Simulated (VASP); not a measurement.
Wanted: the native input for a VASP 6.6.1 run.

```
Task                   : single point
Functional             : PBE
Potentials or basis    : VASP PAW PBE potentials, release 64 (Hf_pv)
Cutoff                 : 520 eV
k mesh                 : 13 × 13 × 13
Occupations            : gaussian, width 0.2 eV
Spin                   : no spin polarisation
Dipole correction      : no
Further INCAR settings : ALGO = Normal; EDIFF = 1e-06; NBANDS = 11
```

The structure of Hf lies in POSCAR:

```
Hf
1.0
    0.0000000000      2.2424017020      2.2424017020
    2.2424017020      0.0000000000      2.2424017020
    2.2424017020      2.2424017020      0.0000000000
Hf
1
Direct
    0.0000000000      0.0000000000      0.0000000000
```

These files were run (other wordings do the same):

INCAR

```
  PREC = Accurate
  ENCUT = 520
  EDIFF = 1E-6
  ISMEAR = 0
  SIGMA = 0.2
  LREAL = F
  LASPH = T
  NELM = 80
  ALGO = Normal
  ISIF = 2
  LWAVE = F
  LCHARG = T
  GGA = PE
  LELF = T
  LVHAR = T
  NBANDS = 11
```

KPOINTS

```
Automatic mesh
0
Gamma
  13 13 13
```

Potentials or basis: VASP PAW PBE potentials, release 64 (Hf_pv).

Command:

```bash
$ cat potpaw_PBE.64/Hf_pv/POTCAR > POTCAR
$ mpirun -np 1 vasp_std > vasp.out
```

Results of the run:

| Item | Value |
| --- | --- |
| Pressure | -0.3 GPa |
| Band gap on the k mesh | zero (band 5 reaches 6.09 eV, above the bottom of band 6 at 4.14 eV) |

Caveat: spin-orbit coupling is left out, which moves the levels of the heavy elements.

Wall time 10 s on 1 thread of AMD EPYC 9R45 96-Core Processor (Zen 5) (shared host), peak memory 0.12 GiB.
